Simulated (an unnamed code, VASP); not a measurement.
## Two plane-wave programs on AlB2N3

Contents of INCAR:

```
SYSTEM = AlB2N3
ALGO     = Normal         ! electronic algorithm
EDIFF    = 1E-6           ! SCF threshold, eV
ENCUT    = 520            ! plane-wave cutoff, eV
GGA      = PE             ! functional
ISIF     = 2              ! what is computed and relaxed
ISMEAR   = 0              ! smearing method
LASPH    = .TRUE.         ! aspherical terms in the spheres
LCHARG   = .FALSE.        ! write CHGCAR
LREAL    = .FALSE.        ! projectors in reciprocal space
LWAVE    = .FALSE.        ! write WAVECAR
NBANDS   = 36             ! bands
NELM     = 60             ! most SCF steps
PREC     = Accurate       ! precision mode
SIGMA    = 0.1            ! smearing width, eV
```

File KPOINTS:

```
k-points
0
G
  4 4 4
  0 0 0
```

POSCAR

```
AlB2N3
1.0
    4.6666734311      0.0000000000      0.0000000000
    2.3163882029      4.0517604436      0.0000000000
    0.0243915054      0.2684624984      6.9050245091
Al B N
2 4 6
Direct
    0.1954069245      0.8103332297      0.8562871919
    0.8045930755      0.1896667703      0.1437128081
    0.5060112954      0.1621146487      0.7888737204
    0.8463353083      0.5024164756      0.7888547124
    0.1536646917      0.4975835244      0.2111452876
    0.4939887046      0.8378853513      0.2111262796
    0.4411437213      0.1696209276      0.2226166787
    0.2063710427      0.7872471119      0.1571165362
    0.8214812924      0.5498934544      0.2231694718
    0.1785187076      0.4501065456      0.7768305282
    0.7936289573      0.2127528881      0.8428834638
    0.5588562787      0.8303790724      0.7773833213
```

Input for the unnamed code:

```yaml
crystal:
  lattice:
    - [4.6666734311, 0.0, 0.0]
    - [2.3163882029, 4.0517604436, 0.0]
    - [0.0243915054, 0.2684624984, 6.9050245091]
  atoms:
    - { symbol: Al, position: [0.1954069245, 0.8103332297, 0.8562871919] }
    - { symbol: Al, position: [0.8045930755, 0.1896667703, 0.1437128081] }
    - { symbol: B, position: [0.5060112954, 0.1621146487, 0.7888737204] }
    - { symbol: B, position: [0.8463353083, 0.5024164756, 0.7888547124] }
    - { symbol: B, position: [0.1536646917, 0.4975835244, 0.2111452876] }
    - { symbol: B, position: [0.4939887046, 0.8378853513, 0.2111262796] }
    - { symbol: "N", position: [0.4411437213, 0.1696209276, 0.2226166787] }
    - { symbol: "N", position: [0.2063710427, 0.7872471119, 0.1571165362] }
    - { symbol: "N", position: [0.8214812924, 0.5498934544, 0.2231694718] }
    - { symbol: "N", position: [0.1785187076, 0.4501065456, 0.7768305282] }
    - { symbol: "N", position: [0.7936289573, 0.2127528881, 0.8428834638] }
    - { symbol: "N", position: [0.5588562787, 0.8303790724, 0.7773833213] }
basis:
  ecutwfc: 420
kpoints:
  mp_grid: { grid: [4, 4, 4] }
hamiltonian:
  xc: pbe
scf:
  occupations: { method: gaussian, width: 0.1 }
  lower_state_search: "off"
output:
  forces: true
  stress: true
  eigenvalues: true
```

Change from the starting cell: the structure that the rattled cell fell into.

Alike in both runs: task single point; functional PBE; k mesh 4 × 4 × 4; occupations gaussian, width 0.1 eV; no spin polarisation.

|  | VASP | unnamed code |
| --- | --- | --- |
| version | VASP 6.6.1 | unnamed code |
| potentials or method | VASP PAW PBE potentials, release 64 (Al, B, N) | scalar-relativistic, plane waves, PAW |
| plane-wave cutoff (eV) | 520 | 420 |
| valence electrons in the cell | 48 | 48 |

The unnamed code gave:

```
gap on the k mesh at the Fermi level (eV)                     : 3.74
least direct gap on the mesh (eV)                             : 3.74
pressure (GPa)                                                : 0.0
traceless stress, the component that is largest in VASP (GPa) : 0.09
rms of the force components (eV/Å)                            : 0.004
```

**Question.** What did VASP give for the same quantities?

**Answer.** gap on the k mesh at the Fermi level (eV): 3.73; least direct gap on the mesh (eV): 3.73; pressure (GPa): -0.1; traceless stress, the component that is largest in VASP (GPa): 0.07; rms of the force components (eV/Å): 0.010.

Atom by atom the forces differ by 0.008 eV/Å (rms over components).

Time and hardware:

- unnamed code: 11 s of wall time on 1 thread of an Arm Neoverse V1, started by `dft run input.yaml --threads 1 --pin off --max-ram 2560MiB --backend cpu --events-out ev --progress --plain --runs-dir out`.

Each run was timed once on a host shared with other jobs, which can slow it. A run may also have computed things that aren't shown. The unnamed code was a development build. These times show the scale of the cost.
